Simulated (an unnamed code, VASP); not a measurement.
Mo3H in VASP and in the unnamed code

```
H Mo
1.0
    -1.56303    1.56303    5.13641
     1.56303   -1.56303    5.13641
     1.56303    1.56303   -5.13641
H Mo
1 3
Cartesian
  0.0000 0.0000 5.1364
  0.0000 0.0000 6.9930
  0.0000 0.0000 3.2798
  0.0000 0.0000 0.0000
```

Alike in both runs: functional PBE; k mesh 16 × 16 × 16; occupations gaussian, width 0.1 eV; no spin polarisation.

The unnamed code relaxed the structure, and its values are those at the end. VASP's run is a single point on that final structure, the one shown.

|  | VASP | unnamed code |
| --- | --- | --- |
| version | VASP 6.6.1 | unnamed code |
| potentials or method | VASP PAW PBE potentials, release 64 (H, Mo_sv) | scalar-relativistic, plane waves, PAW |
| plane-wave cutoff (eV) | 520 | 420 |
| valence electrons in the cell | 43 | 43 |

|  | VASP | unnamed code | unnamed code less VASP |
| --- | --- | --- | --- |
| gap on the k mesh at the Fermi level (eV) | none | none | - |
| pressure (GPa) | 0.5 | 0.0 | -0.43 |
| rms of the force components (eV/Å) | 0.004 | 0.002 | -0.0025 |

A gap of «none» marks a metal or a gap that the smearing closes.

Run times:

|  | VASP | unnamed code |
| --- | --- | --- |
| wall time | not given | 89 s |
| run on | 1 core | 1 thread |
| processor | Intel Xeon 8259CL | Arm Neoverse V2 |
| launch command | `mpirun -np 1 vasp_std > vasp.out` | `dft run input.yaml --threads 1 --pin off --max-ram 2560MiB --backend cpu --events-out ev --progress --plain --runs-dir out` |

Each run was timed once on a shared host, so it is rough. The unnamed code's time covers its whole relaxation, of 5 steps. The unnamed code was a development build. These times show the scale of the cost.
